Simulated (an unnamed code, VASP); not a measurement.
## Y2CF2 in VASP and in the unnamed code

```
Y C F
1.0
     3.62627    0.00000    0.00000
    -1.81314    3.14044    0.00000
     0.00000    0.00000    6.32848
Y C F
2 1 2
Direct
  0.33333 0.66667 0.21302
  0.66667 0.33333 0.78698
  0.00000 0.00000 0.00000
  0.33333 0.66667 0.61464
  0.66667 0.33333 0.38536
```

Alike in both runs: functional PBEsol; k mesh 9 × 9 × 4; occupations gaussian, width 0.02 eV; no spin polarisation.

The unnamed code relaxed the structure, and its values are those at the end. VASP's run is a single point on that final structure, the one shown.

|  | VASP | unnamed code |
| --- | --- | --- |
| version | VASP 6.6.1 | unnamed code |
| potentials or method | VASP PAW PBE potentials, release 64 (Y_sv, C, F) | scalar-relativistic, plane waves, PAW |
| plane-wave cutoff (eV) | 520 | 420 |
| valence electrons in the cell | 40 | 40 |

The unnamed code gave:

| Property | Result |
| --- | --- |
| gap on the k mesh at the Fermi level (eV) | 1.10 |
| least direct gap on the mesh (eV) | 1.25 |
| pressure (GPa) | 0.0 |
| rms of the force components (eV/Å) | 0.001 |

Q: Which values does VASP return?

A: gap on the k mesh at the Fermi level (eV): 1.10; least direct gap on the mesh (eV): 1.25; pressure (GPa): -0.1; rms of the force components (eV/Å): 0.003.

VASP's potentials were made for PBE, not for PBEsol. The functional is the same, so the differences come from potentials, cutoffs and numerics.

Cost of the runs:

- unnamed code: 26 s of wall time on 2 threads of an Arm Neoverse V1, started by `dft run input.yaml --threads 2 --pin off --max-ram 5120MiB --backend cpu --events-out ev --progress --plain --runs-dir out`.

Each time is that of a single run on a shared host, so it is rough. The unnamed code's time covers its whole relaxation, of 10 steps. The unnamed code was a development build. These times show the scale of the cost.
